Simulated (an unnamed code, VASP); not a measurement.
# Two plane-wave programs on Al2O3

```xyz
5
Lattice="2.8843 0.0000 0.0000 -1.4422 2.4979 0.0000 0.0000 0.0000 9.3368" Properties=species:S:1:pos:R:3 pbc="T T T"
Al    0.0000    0.0000    1.4004
Al    0.0000    0.0000    7.9363
O     0.0000    1.6653    2.0757
O     1.4422    0.8326    0.0000
O     0.0000    1.6653    7.2610
```

Alike in both runs: task relaxation of cell and atoms; functional PBEsol; k mesh 12 × 12 × 2; no spin polarisation.

|  | VASP | unnamed code |
| --- | --- | --- |
| version | VASP 6.6.1 | unnamed code |
| potentials or method | VASP PAW PBE potentials, release 64 (Al, O), cutoff 600 eV | plane waves, PAW |
| occupations | gaussian, width 0.01 eV | fixed |
| valence electrons in the cell | 24 | 24 |

|  | VASP | unnamed code | unnamed code less VASP |
| --- | --- | --- | --- |
| gap on the k mesh at the Fermi level, each at its own relaxed structure (eV) | 4.72 | 4.93 | +0.210 |
| relaxed volume (Å³/atom) | 11.15 | 13.24 | +2.092 |
| relaxed length of the cell vector where the two differ most in proportion (Å) | 7.845 | 9.330 | +1.4846 |

VASP's potentials were made for PBE, not for PBEsol. One of these differences is far larger than is usual between the two programs; its cause wasn't traced.

Noted on VASP's run: the volume moved by over 15 %.
